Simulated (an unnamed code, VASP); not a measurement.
## Cd3F: VASP beside the unnamed code

```xyz
4
Lattice="3.4428 0.0000 0.0000 0.0000 3.4428 0.0000 0.0000 0.0000 8.9760" Properties=species:S:1:pos:R:3 pbc="T T T"
Cd    1.7214    1.7214    6.8597
Cd    0.0000    0.0000    4.4880
Cd    1.7214    1.7214    2.1164
F     0.0000    0.0000    0.0000
```

Change from the starting cell: species swapped into the Er3Mg type (P4/mmm, No. 123).

Alike in both runs: task relaxation of cell and atoms; functional PBE; k mesh 6 × 6 × 2; occupations gaussian, width 0.1 eV; no spin polarisation.

|  | VASP | unnamed code |
| --- | --- | --- |
| version | VASP 6.6.1 | unnamed code |
| potentials or method | VASP PAW PBE potentials, release 64 (Cd, F), cutoff 600 eV | scalar-relativistic, plane waves, PAW |
| valence electrons in the cell | 43 | 67 |

|  | VASP | unnamed code | unnamed code less VASP |
| --- | --- | --- | --- |
| gap on the k mesh at the Fermi level, each at its own relaxed structure (eV) | none | none | - |
| relaxed volume (Å³/atom) | 19.71 | 19.75 | +0.033 |
| relaxed length of the cell vector where the two differ most in proportion (Å) | 7.923 | 7.888 | -0.0343 |

A gap of «none» marks a metal or a gap that the smearing closes. VASP's potentials hold 43 valence electrons a cell and the unnamed code's 67, so a difference there can come from the potentials and not from the codes.

Noted on VASP's run: the volume moved by over 15 %.

Cost of the runs:

- unnamed code: 8.7 s of wall time on 1 thread of an AMD EPYC 9R45 (Zen 5), started by `dft run input.yaml --threads 1 --pin off --max-ram 2560MiB --backend cpu --events-out ev --progress --plain --runs-dir out`.

Each run was timed once on a shared host, so it is rough. The unnamed code's time covers its whole relaxation, of 6 steps. The unnamed code was a development build. These times show the scale of the cost.
